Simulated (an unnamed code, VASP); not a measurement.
# One calculation of Cd, two programs

The input INCAR:

```
SYSTEM = Cd
PREC = Accurate
ENCUT = 520
EDIFF = 1E-7
ISMEAR = -1
SIGMA = 0.05
LREAL = .False.
LASPH = .True.
NELM = 100
ALGO = Normal
ISIF = 2
LWAVE = .False.
LCHARG = .True.
GGA = PS
LELF = .True.
LVHAR = .True.
NBANDS = 19
```

File KPOINTS:

```
Automatic mesh
0
Gamma
  14 14 7
  0 0 0
```

Contents of POSCAR:

```
Cd
1.0
    2.9788725081      0.0148943625      0.0148943625
   -1.4765373577      2.5723320853      0.0054517151
    0.0280882500      0.0280882500      5.6176500000
Cd
2
Direct
    0.3333333333      0.6666666667      0.2500000000
    0.6666666667      0.3333333333      0.7500000000
```

Input for the unnamed code:

```yaml
crystal:
  lattice:
    - [2.9788725081, 0.0148943625, 0.0148943625]
    - [-1.4765373577, 2.5723320853, 0.0054517151]
    - [0.02808825, 0.02808825, 5.61765]
  atoms:
    - { symbol: Cd, position: [0.3333333333, 0.6666666667, 0.25] }
    - { symbol: Cd, position: [0.6666666667, 0.3333333333, 0.75] }
kpoints:
  mp_grid: { grid: [14, 14, 7] }
  band_path:
    path:
      - [0.0, 0.0, 0.0]
      - [0.0, -0.5, 0.0]
      - [0.0, 0.0, 0.5]
      - [0.0, 0.0, 0.0]
      - [-0.5, 0.0, 0.0]
      - [-0.5, 0.5, -0.5]
      - [0.0, 0.0, 0.0]
      - [-0.5, 0.0, -0.5]
      - [-0.5, 0.5, 0.0]
    npoints: 5
scf:
  occupations: { method: fermi_dirac, width: 0.05 }
hamiltonian:
  xc: pbesol
  pseudopotentials: { kind: all_electron, lapw: { basis_error: 0.00025 } }
output:
  forces: true
  stress: true
  eigenvalues: true
```

Change from the starting cell: equal xy, yz and zx shear strains of +1 %.

Alike in both runs: task single point; functional PBEsol; k mesh 14 × 14 × 7; occupations fermi-dirac, width 0.05 eV; no spin polarisation.

```csv
,VASP,unnamed code
version,VASP 6.6.1,unnamed code
potentials or method,"VASP PAW PBE potentials, release 64 (Cd), cutoff 520 eV","all-electron LAPW, scalar-relativistic"
```

```csv
,VASP,unnamed code,unnamed code less VASP
pressure (GPa),-1.1,-1.4,-0.35
"traceless stress, the component that is largest in VASP (GPa)",-0.26,-0.10,+0.154
```

VASP's potentials were made for PBE, not for PBEsol. The unnamed code ran all-electron here, and VASP with PAW potentials.

Time and hardware:

- unnamed code: 180 s of wall time on 1 thread of an Arm Neoverse V1, started by `dft run input.yaml --threads 1 --pin off --max-ram 3072MiB --backend cpu --events-out ev --progress --plain --runs-dir out`.

Each time is that of a single run on a shared host, so it is rough. A run may also have computed things that aren't shown. The unnamed code was a development build.
